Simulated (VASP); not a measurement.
# In3As (Pm) in VASP: single point with PBEsol+D3(BJ)

Aim: the single point of In3As with PBEsol+D3(BJ).

Program: VASP 6.6.1. These are calculated values, not measurements. Logs are shortened: lines on timing, memory, paths and dates and some standing lists are left out, and cuts for length are marked.

### Step 1. The cell of the first run

It takes space group Pm (No. 6, monoclinic). The conventional cell has a = 4.502 Å, b = 4.502 Å, c = 4.502 Å, α = 90.00°, β = 90.00°, γ = 90.00°. In (site symmetry m) has 8 In at 2.91 to 3.45 Å and 4 As at 3.06 to 3.33 Å within 3.8 Å. In (site symmetry m) has 8 In at 2.91 to 3.45 Å and 4 As at 3.18 Å within 3.8 Å. Within 4.0 Å of In (site symmetry m) lie 8 In at 3.06 to 3.33 Å and 4 As at 3.18 Å. As (site symmetry m) has 12 In at 3.06 to 3.33 Å within 4.0 Å.

### Step 2. Single point, PBEsol+D3(BJ) (atom 1 (In) moved -0.270 Å towards its neighbour atom 2 (In) at 3.184 Å)

INCAR

```
SYSTEM = In3As
  PREC = Accurate
  ENCUT = 520
  EDIFF = 1E-6
  ISMEAR = 0
  SIGMA = 0.15
  LREAL = .FALSE.
  LASPH = .TRUE.
  NELM = 100
  ALGO = Fast
  ISIF = 2
  LWAVE = .FALSE.
  LCHARG = .FALSE.
  GGA = PS
  IVDW = 12
  NBANDS = 30
```

KPOINTS

```
Automatic mesh
0
G
  10 10 10
  0 0 0
```

POSCAR

```
In3As
1.0
    4.5024438172      0.0000000000      0.0000000000
    0.0000000000      4.5024438172      0.0000000000
    0.0000000000      0.0000000000      4.5024438172
In As
3 1
Direct
    0.0424033788      0.5424033788      0.5000000000
    0.5000000000      0.0000000000      0.5000000000
    0.5000000000      0.5000000000      0.0000000000
    0.0000000000      0.0000000000      0.0000000000
```

Potentials or basis: VASP PAW PBE potentials, release 64 (In_d, As).

The run is started by

```
$ cat potpaw_PBE.64/In_d/POTCAR potpaw_PBE.64/As/POTCAR > POTCAR
$ mpirun -np 1 vasp_std > vasp.out
```

OUTCAR:

```text
SYSTEM = In3As
   PREC = Accurate
   ENCUT = 520
   EDIFF = 1E-6
   ISMEAR = 0
   LREAL = .FALSE.
   LASPH = .TRUE.
   NELM = 100
   ISIF = 2
   GGA = PS
   IVDW = 12
 IVDW          = 12

 ion  position               nearest neighbor table
   1  0.042  0.542  0.500-   2 2.91   3 3.06   4 3.06   3 3.06   4 3.06   2 3.20   2 3.20   4 3.33
                             4 3.33   3 3.33   3 3.33   2 3.45
   2  0.500  0.000  0.500-   1 2.91   3 3.18   4 3.18   3 3.18   4 3.18   3 3.18   3 3.18   4 3.18
                             4 3.18   1 3.20   1 3.20   1 3.45
   3  0.500  0.500  0.000-   1 3.06   1 3.06   4 3.18   2 3.18   2 3.18   2 3.18   4 3.18   2 3.18
                             4 3.18   4 3.18   1 3.33   1 3.33
   4  0.000  0.000  0.000-   1 3.06   1 3.06   3 3.18   2 3.18   2 3.18   3 3.18   2 3.18   3 3.18
                             2 3.18   3 3.18   1 3.33   1 3.33

  LATTYP: Found a simple cubic cell.
 ALAT       =     4.5024438172

  Lattice vectors:

 A1 = (   4.5024438172,   0.0000000000,   0.0000000000)
 A2 = (   0.0000000000,   4.5024438172,   0.0000000000)
 A3 = (   0.0000000000,   0.0000000000,   4.5024438172)

Analysis of symmetry for initial positions (statically):
=====================================================================
 Subroutine PRICEL returns:
 Original cell was already a primitive cell.

 Routine SETGRP: Setting up the symmetry group for a
 simple cubic supercell.

 Subroutine GETGRP returns: Found  2 space group operations
 (whereof  2 operations were pure point group operations)
 out of a pool of 48 trial point group operations.

The static configuration has the point symmetry C_1h.

Analysis of symmetry for dynamics (positions and initial velocities):
=====================================================================
 Subroutine PRICEL returns:
 Original cell was already a primitive cell.

 Routine SETGRP: Setting up the symmetry group for a
 simple cubic supercell.

 Subroutine GETGRP returns: Found  2 space group operations
 (whereof  2 operations were pure point group operations)
 out of a pool of 48 trial point group operations.

The dynamic configuration has the point symmetry C_1h.

 Subroutine INISYM returns: Found  2 space group operations
 (whereof  2 operations are pure point group operations),
 and found     1 'primitive' translations

----------------------------------------------------------------------------------------

                                     Primitive cell

  volume of cell :      91.2735

  direct lattice vectors                    reciprocal lattice vectors
     4.502443817  0.000000000  0.000000000     0.222101605  0.000000000  0.000000000
     0.000000000  4.502443817  0.000000000     0.000000000  0.222101605  0.000000000
     0.000000000  0.000000000  4.502443817     0.000000000  0.000000000  0.222101605

  length of vectors
     4.502443817  4.502443817  4.502443817     0.222101605  0.222101605  0.222101605

  position of ions in fractional coordinates (direct lattice)
     0.042403379  0.542403379  0.500000000
     0.500000000  0.000000000  0.500000000
     0.500000000  0.500000000  0.000000000
     0.000000000  0.000000000  0.000000000

  ion indices of the primitive-cell ions
   primitive index   ion index
                 1           1
                 2           2
                 3           3
                 4           4

----------------------------------------------------------------------------------------

 KPOINTS: Automatic mesh

Automatic generation of k-mesh.
 Grid dimensions read from file:
 generate k-points for:   10   10   10

 Generating k-lattice:

  Cartesian coordinates                     Fractional coordinates (reciprocal lattice)
     0.022210161  0.000000000  0.000000000     0.100000000  0.000000000  0.000000000
     0.000000000  0.022210161  0.000000000     0.000000000  0.100000000  0.000000000
     0.000000000  0.000000000  0.022210161     0.000000000  0.000000000  0.100000000

  Length of vectors
     0.022210161  0.022210161  0.022210161

  Shift w.r.t. Gamma in fractional coordinates (k-lattice)
     0.000000000  0.000000000  0.000000000

 Subroutine IBZKPT returns following result:
 ===========================================

 Found    312 irreducible k-points:

 Following reciprocal coordinates:
            Coordinates               Weight
  0.000000  0.000000  0.000000      1.000000
  0.100000  0.000000  0.000000      2.000000
  0.000000  0.100000  0.000000      2.000000
  0.000000  0.000000  0.100000      2.000000
  0.200000  0.000000  0.000000      2.000000
  0.000000  0.200000  0.000000      2.000000
[... 16 lines left out ...]
  0.100000  0.000000  0.200000      4.000000
 -0.100000  0.200000  0.000000      2.000000
 [... further k-points ...]
   k-points           NKPTS =    312   k-points in BZ     NKDIM =    312   number of bands    NBANDS=     30
   number of dos      NEDOS =    301   number of ions     NIONS =      4
   total plane-waves  NPLWV =  46656
   dimension x,y,z NGX =    36 NGY =   36 NGZ =   36
   dimension x,y,z NGXF=    72 NGYF=   72 NGZF=   72
   ions per type =               3   1
   NGX,Y,Z   is equivalent  to a cutoff of  13.29, 13.29, 13.29 a.u.
   NGXF,Y,Z  is equivalent  to a cutoff of  26.58, 26.58, 26.58 a.u.
 SYSTEM =  In3As
   PREC   = accura    normal or accurate (medium, high low for compatibility)
   ISTART =      0    job   : 0-new  1-cont  2-samecut
   ICHARG =      2    charge: 1-file 2-atom 10-const
   ISPIN  =      1    spin polarized calculation?
   LNONCOLLINEAR =      F non collinear calculations
   LSORBIT =      F    spin-orbit coupling
   LASPH  =      T    aspherical Exc in radial PAW
   ENCUT  =  520.0 eV  38.22 Ry    6.18 a.u.   8.37  8.37  8.37*2*pi/ulx,y,z
   NELM   =    100;   NELMIN=  2; NELMDL= -5     # of ELM steps
   EDIFF  = 0.1E-05   stopping-criterion for ELM
   LREAL  =      F    real-space projection
   EDIFFG = 0.1E-04   stopping-criterion for IOM
   NSW    =      0    number of steps for IOM
   IBRION =     -1    ionic relax: 0-MD 1-quasi-New 2-CG
   NFREE  =      0    steps in history (QN), initial steepest desc. (CG)
   ISIF   =      2    stress and relaxation
   ISYM   =      2    0-nonsym 1-usesym 2-fastsym
   POTIM  = 0.5000    time-step for ionic-motion
   TEBEG  =    0.0;   TEEND  =   0.0 temperature during run
   PSTRESS=    0.0 pullay stress
   NELECT =      44.0000    total number of electrons
   NUPDOWN=      -1.0000    fix difference up-down
   EMIN   =  10.00;   EMAX   =-10.00  energy-range for DOS
   EFERMI =   0.00;   METHOD = LEGACY
   ISMEAR =     0;   SIGMA  =   0.15  broadening in eV -4-tet -1-fermi 0-gaus
   EFERMI_NEDOS =   21; number of points for ismear=-14 and -15
   IALGO  =     68    algorithm
   IMIX   =      4    mixing-type and parameters
     AMIX     =   0.40;   BMIX     =  1.00
     AMIX_MAG =   1.60;   BMIX_MAG =  1.00
  volume/ion in A,a.u.               =      22.82       153.99
  Fermi-wavevector in a.u.,A,eV,Ry     =   1.283642  2.425733 22.418837  1.647738
  Thomas-Fermi vector in A             =   2.415883
   LORBIT       =      0    0 simple, 1 ext, 2 COOP (PROOUT), +10 PAW based schemes
   GGA     = PS    functional components
   LHFCALC =     F    Hartree Fock is set to
   AEXX    =    0.0000 exact exchange contribution
   IVDW    =    12    specifies the selected vdW correction
   LEPSILON=     F    determine dielectric tensor
   LRPA    =     F    only Hartree local field effects (RPA)
 non-spin polarized calculation
 RMM-DIIS sequential band-by-band and
 Gauss-broadening in eV      SIGMA  =   0.15
  energy-cutoff  :      520.00
  volume of cell :       91.27
 maximum number of plane-waves:      2517
 NGX is ok and might be reduce to    36

 number of electron      44.0000040 magnetization

 Free energy of the ion-electron system (eV)
  ---------------------------------------------------
  ext. energy  EPLUGINS =         0.00000000
  ---------------------------------------------------
  free energy    TOTEN  =       -13.62234097 eV

  energy without entropy =      -13.59844914  energy(sigma->0) =      -13.61039506

 E-fermi :   7.8082     XC(G=0): -10.8061

 val. band max:        7.8038912418   @ k =  -0.1000   0.2000   0.0000
 cond. band min:       7.8085960014   @ k =  -0.2000   0.0000   0.1000
 fundamental gap:      0.0047047597
 Fermi energy:         7.8082104192

 k-point     1 :       0.0000    0.0000    0.0000
  band No.  band energies     occupation
      1      -7.1014      2.00000
      2      -7.0772      2.00000
      3      -7.0652      2.00000
      4      -7.0316      2.00000
      5      -6.8531      2.00000
      6      -6.8234      2.00000
[... 22 lines left out ...]
     29      14.0701      0.00000
     30      15.2466      0.00000

 k-point     2 :       0.1000    0.0000    0.0000
  band No.  band energies     occupation
      1      -7.0915      2.00000
      2      -7.0608      2.00000
      3      -7.0606      2.00000
      4      -7.0203      2.00000
      5      -6.8452      2.00000
      6      -6.8195      2.00000
[... 22 lines left out ...]
     29      14.3835      0.00000
     30      15.2961      0.00000

 k-point     3 :       0.0000    0.1000    0.0000
  band No.  band energies     occupation
      1      -7.0897      2.00000
      2      -7.0620      2.00000
      3      -7.0586      2.00000
      4      -7.0208      2.00000
      5      -6.8471      2.00000
      6      -6.8164      2.00000
[... 22 lines left out ...]
     29      14.3727      0.00000
     30      15.2705      0.00000

 k-point     4 :       0.0000    0.0000    0.1000
  band No.  band energies     occupation
      1      -7.0936      2.00000
      2      -7.0707      2.00000
      3      -7.0512      2.00000
      4      -7.0160      2.00000
      5      -6.8504      2.00000
      6      -6.8129      2.00000
[... 616 lines left out ...]
     29      15.1818      0.00000
     30      15.7543      0.00000

 k-point    23 :       0.1000    0.0000    0.2000
  band No.  band energies     occupation
      1      -7.0704      2.00000
      2      -7.0314      2.00000
      3      -7.0063      2.00000
      4      -6.9621      2.00000
      5      -6.8350      2.00000
      6      -6.7791      2.00000
[... 22 lines left out ...]
     29      15.1742      0.00000
     30      15.7865      0.00000

 k-point    24 :      -0.1000    0.2000    0.0000
  band No.  band energies     occupation
      1      -7.0608      2.00000
      2      -7.0393      2.00000
      3      -7.0014      2.00000
      4      -6.9746      2.00000
      5      -6.8200      2.00000
      6      -6.7892      2.00000
[... 22 lines left out ...]
     29      15.1325      0.00000
     30      15.8156      0.00000

 [... further k-points ...]

------------------------ aborting loop because EDIFF is reached ----------------------------------------

 Edisp (eV)   -1.58648

 E8    (eV) :    -1.1204

  FORCE on cell =-STRESS in cart. coord.  units (eV):
  Direction    XX          YY          ZZ          XY          YZ          ZX
  --------------------------------------------------------------------------------------
  -------------------------------------------------------------------------------------
  Total       0.43301     0.43882     0.26247     0.27825     0.00000     0.00000
  in kB       7.60092     7.70286     4.60726     4.88434     0.00000     0.00000
  external pressure =        6.64 kB  Pullay stress =        0.00 kB

 VOLUME and BASIS-vectors are now :
 -----------------------------------------------------------------------------
  energy-cutoff  :      520.00
  volume of cell :       91.27
      direct lattice vectors                 reciprocal lattice vectors
     4.502443817  0.000000000  0.000000000     0.222101605  0.000000000  0.000000000
     0.000000000  4.502443817  0.000000000     0.000000000  0.222101605  0.000000000
     0.000000000  0.000000000  4.502443817     0.000000000  0.000000000  0.222101605

 POSITION                                       TOTAL-FORCE (eV/Angst)
 -----------------------------------------------------------------------------------
      0.19092      2.44214      2.25122        -0.674714     -0.420975      0.000000
      2.25122      0.00000      2.25122         0.500975      0.500233      0.000000
      2.25122      2.25122      0.00000         0.429320     -0.194973      0.000000
      0.00000      0.00000      0.00000        -0.255581      0.115715      0.000000
 -----------------------------------------------------------------------------------
    total drift:                               -0.000225     -0.000184      0.000002

  FREE ENERGIE OF THE ION-ELECTRON SYSTEM (eV)
  ---------------------------------------------------
  free  energy   TOTEN  =       -15.2088211288 eV

  energy  without entropy=      -15.1849293022  energy(sigma->0) =      -15.19687522
```

Run time: 16 min. Hardware: 1 thread of Intel Xeon 8259CL, shared host; peak memory 0.77 GiB.

What came out:

| Item | Value |
| --- | --- |
| Free energy | -15.2088 eV |
| Pressure | 0.7 GPa |
| Largest force | 0.795 eV/Å |
| Band gap on the k mesh | zero (bands 22 and 23 overlap by 4.15 eV) |
| Dispersion energy per atom | -0.397 eV |

Forces in eV/Å, atoms in the order of the input:
```
In  -0.675 -0.421  0.000
In   0.501  0.500  0.000
In   0.429 -0.195  0.000
As  -0.256  0.116  0.000
```

Stress tensor (GPa, compression positive):
```
0.76 0.49 0.00
0.49 0.77 0.00
0.00 0.00 0.46
```

Caveat: the cell differs from its parent crystal (atom 1 (In) moved -0.270 Å towards its neighbour atom 2 (In) at 3.184 Å); the PAW data sets were made with another functional, which shifts forces and pressure a little; spin-orbit coupling is left out, which moves the levels of the heavy elements.
